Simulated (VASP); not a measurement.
# FeHO2 (Pmn2_1) in VASP: single point with PBE

Aim: the single point of FeHO2 with PBE.

All numbers are computed with VASP 6.6.1; they aren't measurements. Logs are shortened: lines on timing, memory, paths and dates and some standing lists are left out, and cuts for length are marked.

### 1 The cell of the first run

The structure is orthorhombic, space group Pmn2_1 (No. 31). Conventional cell: a = 2.994 Å, b = 4.432 Å, c = 4.937 Å, α = 90.00°, β = 90.00°, γ = 90.00°. Fe (site symmetry m) has 6 O at 1.91 to 2.14 Å and 1 H at 2.35 Å within 2.5 Å. Within 1.5 Å of H (site symmetry m) lie 2 O at 1.11 to 1.43 Å. O (site symmetry m) has 1 H at 1.43 Å and 3 Fe at 1.91 to 1.97 Å within 2.0 Å. O (site symmetry m) has 1 H at 1.11 Å within 1.5 Å.

### 2 Single point, PBE, collinear spin, ferromagnetic start

File INCAR:

```
SYSTEM = FeHO2
PREC = Accurate
ENCUT = 520
EDIFF = 1E-6
ISMEAR = 0
SIGMA = 0.1
LREAL = .FALSE.
LASPH = .TRUE.
NELM = 150
ALGO = Normal
ISIF = 2
LWAVE = .FALSE.
LCHARG = .FALSE.
ISPIN = 2
MAGMOM = 4 4 0 0 0 0 0 0
LORBIT = 11
LMAXMIX = 4
GGA = PE
NBANDS = 35
```

File KPOINTS:

```
Automatic mesh
0
G
  6 4 4
  0 0 0
```

File POSCAR:

```
FeHO2
1.0
    2.9940000000      0.0000000000      0.0000000000
    0.0000000000      4.4320000000      0.0000000000
    0.0000000000      0.0000000000      4.9370000000
Fe H O
2 2 4
Direct
    0.0000000000      0.7100000000      0.0000000000
    0.5000000000      0.2900000000      0.5000000000
    0.0000000000      0.7800000000      0.4710000000
    0.5000000000      0.2200000000      0.9710000000
    0.0000000000      0.5250000000      0.6500000000
    0.5000000000      0.4750000000      0.1500000000
    0.0000000000      0.9930000000      0.3520000000
    0.5000000000      0.0070000000      0.8520000000
```

Potentials or basis: VASP PAW PBE potentials, release 64 (Fe, H, O).

On the command line:

```bash
cat potpaw_PBE.64/Fe/POTCAR potpaw_PBE.64/H/POTCAR potpaw_PBE.64/O/POTCAR > POTCAR
mpirun -np 1 vasp_std > vasp.out
```

OUTCAR:

```text
SYSTEM = FeHO2
   PREC = Accurate
   ENCUT = 520
   EDIFF = 1E-6
   ISMEAR = 0
   LREAL = .FALSE.
   LASPH = .TRUE.
   NELM = 150
   ISIF = 2
   ISPIN = 2
   LORBIT = 11
   GGA = PE

 ion  position               nearest neighbor table
   1  0.000  0.710  0.000-   5 1.91   6 1.97   6 1.97   8 2.12   8 2.12   7 2.14
   2  0.500  0.290  0.500-   6 1.91   5 1.97   5 1.97   7 2.12   7 2.12   8 2.14
   3  0.000  0.780  0.471-   7 1.11
   4  0.500  0.220  0.971-   8 1.11
   5  0.000  0.525  0.650-   1 1.91   2 1.97   2 1.97
   6  0.500  0.475  0.150-   2 1.91   1 1.97   1 1.97
   7  0.000  0.993  0.352-   3 1.11   2 2.12   2 2.12   1 2.14
   8  0.500  0.007  0.852-   4 1.11   1 2.12   1 2.12   2 2.14

  LATTYP: Found a simple orthorhombic cell.
 ALAT       =     2.9940000000
 B/A-ratio  =     1.4802939212
 C/A-ratio  =     1.6489645959

  Lattice vectors:

 A1 = (   2.9940000000,   0.0000000000,   0.0000000000)
 A2 = (   0.0000000000,   4.4320000000,   0.0000000000)
 A3 = (   0.0000000000,   0.0000000000,   4.9370000000)

Analysis of symmetry for initial positions (statically):
=====================================================================
 Subroutine PRICEL returns:
 Original cell was already a primitive cell.

 Routine SETGRP: Setting up the symmetry group for a
 simple orthorhombic supercell.

 Subroutine GETGRP returns: Found  4 space group operations
 (whereof  2 operations were pure point group operations)
 out of a pool of  8 trial point group operations.

The static configuration has the point symmetry C_1h.
 The point group associated with its full space group is C_2v.

Analysis of symmetry for dynamics (positions and initial velocities):
=====================================================================
 Subroutine PRICEL returns:
 Original cell was already a primitive cell.

 Routine SETGRP: Setting up the symmetry group for a
 simple orthorhombic supercell.

 Subroutine GETGRP returns: Found  4 space group operations
 (whereof  2 operations were pure point group operations)
 out of a pool of  8 trial point group operations.

The dynamic configuration has the point symmetry C_1h.
 The point group associated with its full space group is C_2v.

Analysis of structural, dynamic, and magnetic symmetry:
=====================================================================
 Subroutine PRICEL returns:
 Original cell was already a primitive cell.

 Routine SETGRP: Setting up the symmetry group for a
 simple orthorhombic supercell.

 Subroutine GETGRP returns: Found  4 space group operations
 (whereof  2 operations were pure point group operations)
 out of a pool of  8 trial point group operations.

The overall configuration has the point symmetry C_1h.
 The point group associated with its full space group is C_2v.

 Subroutine INISYM returns: Found  4 space group operations
 (whereof  2 operations are pure point group operations),
 and found     1 'primitive' translations

----------------------------------------------------------------------------------------

                                     Primitive cell

  volume of cell :      65.5111

  direct lattice vectors                    reciprocal lattice vectors
     2.994000000  0.000000000  0.000000000     0.334001336  0.000000000  0.000000000
     0.000000000  4.432000000  0.000000000     0.000000000  0.225631769  0.000000000
     0.000000000  0.000000000  4.937000000     0.000000000  0.000000000  0.202552157

  length of vectors
     2.994000000  4.432000000  4.937000000     0.334001336  0.225631769  0.202552157

  position of ions in fractional coordinates (direct lattice)
     0.000000000  0.710000000  0.000000000
     0.500000000  0.290000000  0.500000000
     0.000000000  0.780000000  0.471000000
     0.500000000  0.220000000  0.971000000
     0.000000000  0.525000000  0.650000000
     0.500000000  0.475000000  0.150000000
     0.000000000  0.993000000  0.352000000
     0.500000000  0.007000000  0.852000000

  ion indices of the primitive-cell ions
   primitive index   ion index
                 1           1
                 2           2
                 3           3
                 4           4
                 5           5
                 6           6
[... 60 lines left out ...]
   dimension x,y,z NGXF=    48 NGYF=   72 NGZF=   80
   ions per type =               2   2   4
   NGX,Y,Z   is equivalent  to a cutoff of  13.33, 13.50, 13.47 a.u.
   NGXF,Y,Z  is equivalent  to a cutoff of  26.65, 27.01, 26.94 a.u.
 SYSTEM =  FeHO2
   PREC   = accura    normal or accurate (medium, high low for compatibility)
   ISTART =      0    job   : 0-new  1-cont  2-samecut
   ICHARG =      2    charge: 1-file 2-atom 10-const
   ISPIN  =      2    spin polarized calculation?
   LNONCOLLINEAR =      F non collinear calculations
   LSORBIT =      F    spin-orbit coupling
   LASPH  =      T    aspherical Exc in radial PAW
   ENCUT  =  520.0 eV  38.22 Ry    6.18 a.u.   5.57  8.24  9.18*2*pi/ulx,y,z
   NELM   =    150;   NELMIN=  2; NELMDL= -5     # of ELM steps
   EDIFF  = 0.1E-05   stopping-criterion for ELM
   LREAL  =      F    real-space projection
   EDIFFG = 0.1E-04   stopping-criterion for IOM
   NSW    =      0    number of steps for IOM
   IBRION =     -1    ionic relax: 0-MD 1-quasi-New 2-CG
   NFREE  =      0    steps in history (QN), initial steepest desc. (CG)
   ISIF   =      2    stress and relaxation
   ISYM   =      2    0-nonsym 1-usesym 2-fastsym
   POTIM  = 0.5000    time-step for ionic-motion
   TEBEG  =    0.0;   TEEND  =   0.0 temperature during run
   PSTRESS=    0.0 pullay stress
   NELECT =      42.0000    total number of electrons
   NUPDOWN=      -1.0000    fix difference up-down
   EMIN   =  10.00;   EMAX   =-10.00  energy-range for DOS
   EFERMI =   0.00;   METHOD = LEGACY
   ISMEAR =     0;   SIGMA  =   0.10  broadening in eV -4-tet -1-fermi 0-gaus
   EFERMI_NEDOS =   21; number of points for ismear=-14 and -15
   IALGO  =     38    algorithm
   IMIX   =      4    mixing-type and parameters
     AMIX     =   0.40;   BMIX     =  1.00
     AMIX_MAG =   1.60;   BMIX_MAG =  1.00
  volume/ion in A,a.u.               =       8.19        55.26
  Fermi-wavevector in a.u.,A,eV,Ry     =   1.411626  2.667587 27.112172  1.992688
  Thomas-Fermi vector in A             =   2.533458
   LORBIT       =     11    0 simple, 1 ext, 2 COOP (PROOUT), +10 PAW based schemes
   GGA     = PE    functional components
   LHFCALC =     F    Hartree Fock is set to
   AEXX    =    0.0000 exact exchange contribution
   IVDW    =     0    specifies the selected vdW correction
   LEPSILON=     F    determine dielectric tensor
   LRPA    =     F    only Hartree local field effects (RPA)
 spin polarized calculation
 Gauss-broadening in eV      SIGMA  =   0.10
  energy-cutoff  :      520.00
  volume of cell :       65.51
 maximum number of plane-waves:      1808
 NGX is ok and might be reduce to    24
   NGX = 11   NGY = 17   NGZ = 19

 number of electron      42.0000009 magnetization       6.7906015

 Free energy of the ion-electron system (eV)
  ---------------------------------------------------
  ext. energy  EPLUGINS =         0.00000000
  ---------------------------------------------------
  free energy    TOTEN  =       -51.11264225 eV

  energy without entropy =      -51.06831860  energy(sigma->0) =      -51.09048042

 E-fermi :   3.7374     XC(G=0): -11.3306

 val. band max:        3.7241664033   @ k =   0.1667   0.5000   0.0000
 cond. band min:       3.7430554717   @ k =   0.3333   0.2500   0.2500
 fundamental gap:      0.0188890684
 Fermi energy:         3.7373858084

 spin component 1

 k-point     1 :       0.0000    0.0000    0.0000
  band No.  band energies     occupation
      1     -16.7904      1.00000
      2     -15.4417      1.00000
      3     -14.7210      1.00000
      4     -14.6433      1.00000
      5      -5.0586      1.00000
      6      -3.3956      1.00000
[... 853 lines left out ...]
     32      15.3671      0.00000
     33      15.7289      0.00000

 [... further k-points ...]

 spin component 2

 k-point     1 :       0.0000    0.0000    0.0000
  band No.  band energies     occupation
      1     -16.5737      1.00000
      2     -15.2082      1.00000
      3     -14.5046      1.00000
      4     -14.4267      1.00000
      5      -4.6503      1.00000
      6      -2.8777      1.00000
[... 853 lines left out ...]
     32      15.7140      0.00000
     33      16.2628      0.00000

 [... further k-points ...]

 [bands above 33 left out]

------------------------ aborting loop because EDIFF is reached ----------------------------------------

  FORCE on cell =-STRESS in cart. coord.  units (eV):
  Direction    XX          YY          ZZ          XY          YZ          ZX
  --------------------------------------------------------------------------------------
  -------------------------------------------------------------------------------------
  Total       -2.0936187     -4.0926371     -0.3614900      0.0000000      0.0000000      0.0000000
  in kB      -51.2027743   -100.0919481     -8.8408119      0.0000000      0.0000000      0.0000000
  external PRESSURE =     -53.3785115 kB  Pullay stress =       0.0000000 kB

 VOLUME and BASIS-vectors are now :
 -----------------------------------------------------------------------------
  energy-cutoff  :      520.00
  volume of cell :       65.51
      direct lattice vectors                 reciprocal lattice vectors
     2.994000000  0.000000000  0.000000000     0.334001336  0.000000000  0.000000000
     0.000000000  4.432000000  0.000000000     0.000000000  0.225631769  0.000000000
     0.000000000  0.000000000  4.937000000     0.000000000  0.000000000  0.202552157

 POSITION                                       TOTAL-FORCE (eV/Angst)
 -----------------------------------------------------------------------------------
      0.00000      3.14672      0.00000         0.000000      1.983968     -0.110780
      1.49700      1.28528      2.46850         0.000000     -1.983968     -0.110780
      0.00000      3.45696      2.32533         0.000000      1.626297     -0.059720
      1.49700      0.97504      4.79383         0.000000     -1.626297     -0.059720
      0.00000      2.32680      3.20905         0.000000     -0.317352     -0.119987
      1.49700      2.10520      0.74055         0.000000      0.317352     -0.119987
      0.00000      4.40098      1.73782         0.000000     -1.073094      0.290488
      1.49700      0.03102      4.20632         0.000000      1.073094      0.290488
 -----------------------------------------------------------------------------------
    total drift:                                0.000000      0.000000      0.000694

  FREE ENERGIE OF THE ION-ELECTRON SYSTEM (eV)
  ---------------------------------------------------
  free  energy   TOTEN  =       -51.1126422497 eV

  energy  without entropy=      -51.0683185961  energy(sigma->0) =      -51.09048042

 total charge

# of ion       s       p       d       tot
------------------------------------------
    1        0.358   0.506   5.995   6.858
    2        0.358   0.506   5.995   6.858
    3        0.487   0.091   0.000   0.579
    4        0.487   0.091   0.000   0.579
    5        1.570   3.444   0.000   5.014
    6        1.570   3.444   0.000   5.014
    7        1.565   3.446   0.000   5.011
    8        1.565   3.446   0.000   5.011
--------------------------------------------------
tot          7.962  14.974  11.990  34.925

 magnetization (x)

# of ion       s       p       d       tot
------------------------------------------
    1        0.020   0.030   3.020   3.070
    2        0.020   0.030   3.020   3.070
    3        0.001   0.003   0.000   0.005
    4        0.001   0.003   0.000   0.005
    5        0.016   0.120   0.000   0.136
    6        0.016   0.120   0.000   0.136
    7        0.015   0.072   0.000   0.087
    8        0.015   0.072   0.000   0.087
--------------------------------------------------
tot          0.106   0.450   6.040   6.596
```

It took 4.2 min on 1 thread of Intel Xeon Platinum 8488C (Sapphire Rapids), shared host; peak memory 0.27 GiB.

Results:

- Free energy: -51.1126 eV
- Pressure: -5.3 GPa
- Largest force: 1.987 eV/Å
- Net moment: 6.79 μB per cell
- Site moments: Fe +3.07; H +0.01; O +0.14, +0.09 (each value once) μB
- Valence electrons inside the program's atomic spheres: Fe 6.86; H 0.58; O 5.01

Forces in eV/Å, atoms in the order of the input:
```
Fe   0.000  1.984 -0.111
Fe   0.000 -1.984 -0.111
H    0.000  1.626 -0.060
H    0.000 -1.626 -0.060
O    0.000 -0.317 -0.120
O    0.000  0.317 -0.120
O    0.000 -1.073  0.290
O    0.000  1.073  0.290
```

Caveat: the cell stands under tension; semilocal functionals often make such compounds metallic where correlation or magnetic order opens a gap, which also shifts bond lengths; only a ferromagnetic start was run, and an antiferromagnetic order may lie lower in energy; forces of over 1 eV/Å act on the atoms, so gaps and moduli don't describe the material at rest.
